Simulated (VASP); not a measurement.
# TaS2 (v_f.a) in VASP: single point with PBEsol+D3(BJ)

Aim: the single point of TaS2 (v_f.a) with PBEsol+D3(BJ).

All numbers are computed with VASP 6.6.1; they aren't measurements. Logs are shortened: lines on timing, memory, paths and dates and some standing lists are left out, and cuts for length are marked.

### 1 The cell of the first run

The cell holds a slab with vacuum, 3 atoms: a = 3.228 Å, b = 3.228 Å, c = 24.520 Å, α = 90.00°, β = 90.00°, γ = 120.00°.

### 2 Single point, PBEsol+D3(BJ)

INCAR

```
PREC = Accurate
ENCUT = 400
EDIFF = 1E-6
ISMEAR = 0
SIGMA = 0.04
LREAL = False
LASPH = True
NELM = 120
ALGO = Normal
ISIF = 2
LWAVE = False
LCHARG = True
LDIPOL = True
IDIPOL = 3
DIPOL = 0.5 0.5 0.378
GGA = PS
IVDW = 12
LELF = True
LVHAR = True
LVACPOTAV = True
NBANDS = 18
GGA_COMPAT = False
NELMDL = -8
```

KPOINTS

```
Automatic mesh
0
Gamma
  12 12 1
```

POSCAR

```
TaS2
1.0
    3.2277828047      0.0000000000      0.0000000000
   -1.6138914023      2.7953419068      0.0000000000
    0.0000000000      0.0000000000     24.5200000000
S Ta
2 1
Direct
    0.6666666667      0.3333333333      0.3133276964
    0.6666666667      0.3333333333      0.4418837362
    0.3333333333      0.6666666667      0.3776828030
```

Potentials or basis: VASP PAW PBE potentials, release 64 (S, Ta_pv).

Command:

```
$ cat potpaw_PBE.64/S/POTCAR potpaw_PBE.64/Ta_pv/POTCAR > POTCAR
$ mpirun -np 1 vasp_std > vasp.out
```

OUTCAR:

```text
PREC = Accurate
   ENCUT = 400
   EDIFF = 1E-6
   ISMEAR = 0
   LREAL = False
   LASPH = True
   NELM = 120
   ISIF = 2
   GGA = PS
   IVDW = 12
   NELMDL = -8
 IVDW          = 12

 ion  position               nearest neighbor table
   1  0.667  0.333  0.313-   3 2.44   3 2.44   3 2.44
   2  0.667  0.333  0.442-   3 2.44   3 2.44   3 2.44
   3  0.333  0.667  0.378-   2 2.44   2 2.44   2 2.44   1 2.44   1 2.44   1 2.44

  LATTYP: Found a hexagonal cell.
 ALAT       =     3.2277828047
 C/A-ratio  =     7.5965458284

  Lattice vectors:

 A1 = (   3.2277828047,   0.0000000000,   0.0000000000)
 A2 = (  -1.6138914023,   2.7953419068,   0.0000000000)
 A3 = (   0.0000000000,   0.0000000000,  24.5200000000)

Analysis of symmetry for initial positions (statically):
=====================================================================
 Subroutine PRICEL returns:
 Original cell was already a primitive cell.

 Routine SETGRP: Setting up the symmetry group for a
 hexagonal supercell.

 Subroutine GETGRP returns: Found  6 space group operations
 (whereof  6 operations were pure point group operations)
 out of a pool of 24 trial point group operations.

The static configuration has the point symmetry C_3v.

Analysis of symmetry for dynamics (positions and initial velocities):
=====================================================================
 Subroutine PRICEL returns:
 Original cell was already a primitive cell.

 Routine SETGRP: Setting up the symmetry group for a
 hexagonal supercell.

 Subroutine GETGRP returns: Found  6 space group operations
 (whereof  6 operations were pure point group operations)
 out of a pool of 24 trial point group operations.

The dynamic configuration has the point symmetry C_3v.

 Subroutine INISYM returns: Found  6 space group operations
 (whereof  6 operations are pure point group operations),
 and found     1 'primitive' translations

----------------------------------------------------------------------------------------

                                     Primitive cell

  volume of cell :     221.2380

  direct lattice vectors                    reciprocal lattice vectors
     3.227782805  0.000000000  0.000000000     0.309810189  0.178868996  0.000000000
    -1.613891402  2.795341907  0.000000000     0.000000000  0.357737992  0.000000000
     0.000000000  0.000000000 24.520000000     0.000000000  0.000000000  0.040783034

  length of vectors
     3.227782805  3.227782805 24.520000000     0.357737992  0.357737992  0.040783034

  position of ions in fractional coordinates (direct lattice)
     0.666666667  0.333333333  0.313327696
     0.666666667  0.333333333  0.441883736
     0.333333333  0.666666667  0.377682803

  ion indices of the primitive-cell ions
   primitive index   ion index
                 1           1
                 2           2
                 3           3

----------------------------------------------------------------------------------------

 KPOINTS: Automatic mesh

Automatic generation of k-mesh.
 Grid dimensions read from file:
 generate k-points for:   12   12    1

 Generating k-lattice:

  Cartesian coordinates                     Fractional coordinates (reciprocal lattice)
     0.025817516  0.014905750  0.000000000     0.083333333 -0.000000000  0.000000000
     0.000000000  0.029811499  0.000000000     0.000000000  0.083333333  0.000000000
     0.000000000  0.000000000  0.040783034     0.000000000  0.000000000  1.000000000

  Length of vectors
     0.029811499  0.029811499  0.040783034

  Shift w.r.t. Gamma in fractional coordinates (k-lattice)
     0.000000000  0.000000000  0.000000000

 Subroutine IBZKPT returns following result:
 ===========================================

 Found     19 irreducible k-points:

 Following reciprocal coordinates:
            Coordinates               Weight
  0.000000  0.000000  0.000000      1.000000
  0.083333  0.000000  0.000000      6.000000
  0.166667  0.000000  0.000000      6.000000
  0.250000 -0.000000  0.000000      6.000000
  0.333333 -0.000000  0.000000      6.000000
  0.416667  0.000000  0.000000      6.000000
[... 11 lines left out ...]
  0.333333  0.250000  0.000000     12.000000
  0.333333  0.333333  0.000000      2.000000
   k-points           NKPTS =     19   k-points in BZ     NKDIM =     19   number of bands    NBANDS=     18
   number of dos      NEDOS =    301   number of ions     NIONS =      3
   total plane-waves  NPLWV =  92160
   dimension x,y,z NGX =    24 NGY =   24 NGZ =  160
   dimension x,y,z NGXF=    48 NGYF=   48 NGZF=  320
   ions per type =               2   1
   NGX,Y,Z   is equivalent  to a cutoff of  12.36, 12.36, 10.85 a.u.
   NGXF,Y,Z  is equivalent  to a cutoff of  24.72, 24.72, 21.70 a.u.
 SYSTEM =  unknown system
   PREC   = accura    normal or accurate (medium, high low for compatibility)
   ISTART =      0    job   : 0-new  1-cont  2-samecut
   ICHARG =      2    charge: 1-file 2-atom 10-const
   ISPIN  =      1    spin polarized calculation?
   LNONCOLLINEAR =      F non collinear calculations
   LSORBIT =      F    spin-orbit coupling
   LASPH  =      T    aspherical Exc in radial PAW
   ENCUT  =  400.0 eV  29.40 Ry    5.42 a.u.   5.26  5.26 39.99*2*pi/ulx,y,z
   NELM   =    120;   NELMIN=  2; NELMDL= -8     # of ELM steps
   EDIFF  = 0.1E-05   stopping-criterion for ELM
   LREAL  =      F    real-space projection
   EDIFFG = 0.1E-04   stopping-criterion for IOM
   NSW    =      0    number of steps for IOM
   IBRION =     -1    ionic relax: 0-MD 1-quasi-New 2-CG
   NFREE  =      0    steps in history (QN), initial steepest desc. (CG)
   ISIF   =      2    stress and relaxation
   ISYM   =      2    0-nonsym 1-usesym 2-fastsym
   POTIM  = 0.5000    time-step for ionic-motion
   TEBEG  =    0.0;   TEEND  =   0.0 temperature during run
   PSTRESS=    0.0 pullay stress
   NELECT =      23.0000    total number of electrons
   NUPDOWN=      -1.0000    fix difference up-down
   EMIN   =  10.00;   EMAX   =-10.00  energy-range for DOS
   EFERMI =   0.00;   METHOD = LEGACY
   ISMEAR =     0;   SIGMA  =   0.04  broadening in eV -4-tet -1-fermi 0-gaus
   EFERMI_NEDOS =   21; number of points for ismear=-14 and -15
   IALGO  =     38    algorithm
   IMIX   =      4    mixing-type and parameters
     AMIX     =   0.40;   BMIX     =  1.00
     AMIX_MAG =   1.60;   BMIX_MAG =  1.00
  volume/ion in A,a.u.               =      73.75       497.66
  Fermi-wavevector in a.u.,A,eV,Ry     =   0.769776  1.454665  8.062196  0.592555
  Thomas-Fermi vector in A             =   1.870837
   LORBIT       =      0    0 simple, 1 ext, 2 COOP (PROOUT), +10 PAW based schemes
   GGA     = PS    functional components
   LHFCALC =     F    Hartree Fock is set to
   AEXX    =    0.0000 exact exchange contribution
   IVDW    =    12    specifies the selected vdW correction
   LEPSILON=     F    determine dielectric tensor
   LRPA    =     F    only Hartree local field effects (RPA)
 non-spin polarized calculation
 Gauss-broadening in eV      SIGMA  =   0.04
  energy-cutoff  :      400.00
  volume of cell :      221.24
 maximum number of plane-waves:      4042
 NGX is ok and might be reduce to    24
   NGX = 11   NGY = 11   NGZ = 79

 dipolmoment           0.000000      0.000000      0.000264 electrons x Angstroem

 number of electron      23.0000005 magnetization

 dipolmoment           0.000000      0.000000     -0.000455 electrons x Angstroem

 Free energy of the ion-electron system (eV)
  ---------------------------------------------------
  ext. energy  EPLUGINS =         0.00000000
  ---------------------------------------------------
  free energy    TOTEN  =       -24.54930898 eV

  energy without entropy =      -24.54726161  energy(sigma->0) =      -24.54828530

 E-fermi :  -3.2081     XC(G=0):  -3.0956

 val. band max:       -3.2368625448   @ k =   0.1667   0.1667   0.0000
 cond. band min:      -3.0691774851   @ k =   0.3333   0.1667   0.0000
 fundamental gap:      0.1676850597
 Fermi energy:        -3.2081401720

 k-point     1 :       0.0000    0.0000    0.0000
  band No.  band energies     occupation
      1     -37.4221      2.00000
      2     -37.2263      2.00000
      3     -37.2263      2.00000
      4     -17.4143      2.00000
      5     -15.7792      2.00000
      6      -9.0365      2.00000
[... 10 lines left out ...]
     17       1.9585      0.00000
     18       2.4886      0.00000

 k-point     2 :       0.0833    0.0000    0.0000
  band No.  band energies     occupation
      1     -37.4165      2.00000
      2     -37.2558      2.00000
      3     -37.2330      2.00000
      4     -17.3010      2.00000
      5     -15.7434      2.00000
      6      -8.9003      2.00000
[... 10 lines left out ...]
     17       2.3623      0.00000
     18       2.6258      0.00000

 k-point     3 :       0.1667    0.0000    0.0000
  band No.  band energies     occupation
      1     -37.4012      2.00000
      2     -37.3352      2.00000
      3     -37.2511      2.00000
      4     -16.9799      2.00000
      5     -15.6421      2.00000
      6      -8.5315      2.00000
[... 10 lines left out ...]
     17       2.9184      0.00000
     18       3.0184      0.00000

 k-point     4 :       0.2500   -0.0000    0.0000
  band No.  band energies     occupation
      1     -37.4418      2.00000
      2     -37.3801      2.00000
      3     -37.2756      2.00000
      4     -16.5074      2.00000
      5     -15.4938      2.00000
      6      -8.1470      2.00000
[... 270 lines left out ...]
      4     -15.3886      2.00000
      5     -15.1274      2.00000
      6      -8.3527      2.00000
[... 10 lines left out ...]
     17       4.1995      0.00000
     18       5.1634      0.00000

 k-point    18 :       0.3333    0.2500    0.0000
  band No.  band energies     occupation
      1     -37.5765      2.00000
      2     -37.4476      2.00000
      3     -37.3300      2.00000
      4     -15.1486      2.00000
      5     -15.0436      2.00000
      6      -8.3197      2.00000
[... 10 lines left out ...]
     17       3.7302      0.00000
     18       5.0345      0.00000

 k-point    19 :       0.3333    0.3333    0.0000
  band No.  band energies     occupation
      1     -37.5444      2.00000
      2     -37.4974      2.00000
      3     -37.3271      2.00000
      4     -15.0615      2.00000
      5     -15.0073      2.00000
      6      -8.3829      2.00000
[... 10 lines left out ...]
     17       3.9945      0.00000
     18       4.4586      0.00000

------------------------ aborting loop because EDIFF is reached ----------------------------------------

 Edisp (eV)   -0.73672

 E8    (eV) :    -0.5016

  FORCE on cell =-STRESS in cart. coord.  units (eV):
  Direction    XX          YY          ZZ          XY          YZ          ZX
  --------------------------------------------------------------------------------------
  -------------------------------------------------------------------------------------
  Total       1.49887     1.49887     0.12953     0.00000     0.00000     0.00000
  in kB      10.85459    10.85459     0.93803     0.00000     0.00000     0.00000
  external pressure =        7.55 kB  Pullay stress =        0.00 kB

 VOLUME and BASIS-vectors are now :
 -----------------------------------------------------------------------------
  energy-cutoff  :      400.00
  volume of cell :      221.24
      direct lattice vectors                 reciprocal lattice vectors
     3.227782805  0.000000000  0.000000000     0.309810189  0.178868996  0.000000000
    -1.613891402  2.795341907  0.000000000     0.000000000  0.357737992  0.000000000
     0.000000000  0.000000000 24.520000000     0.000000000  0.000000000  0.040783034

 POSITION                                       TOTAL-FORCE (eV/Angst)
 -----------------------------------------------------------------------------------
      1.61389      0.93178      7.68280        -0.000000     -0.000000     -0.025323
      1.61389      0.93178     10.83499        -0.000000     -0.000000      0.073832
     -0.00000      1.86356      9.26078         0.000000      0.000000     -0.048509
 -----------------------------------------------------------------------------------
    total drift:                               -0.000000      0.000000     -0.000286

  FREE ENERGIE OF THE ION-ELECTRON SYSTEM (eV)
  ---------------------------------------------------
  free  energy   TOTEN  =       -25.2860326373 eV

  energy  without entropy=      -25.2839852691  energy(sigma->0) =      -25.28500895

 vacuum level on the upper side and lower side of the slab         2.717         2.726
```

Run time: 2.2 min. Hardware: 1 thread of Intel Xeon Platinum 8259CL at 2.50GHz (Skylake/Cascade Lake), shared host; peak memory 0.29 GiB.

Results:

| Quantity | Value |
| --- | --- |
| Free energy | -25.2860 eV |
| Largest force | 0.074 eV/Å |
| Dispersion energy per atom | -0.246 eV |

Forces on the atoms (eV/Å):
```
S    0.000  0.000 -0.025
S    0.000  0.000  0.074
Ta   0.000  0.000 -0.049
```

Caveat: the PAW data sets were made with another functional, which shifts forces and pressure a little; spin-orbit coupling is left out, which moves the levels of the heavy elements.
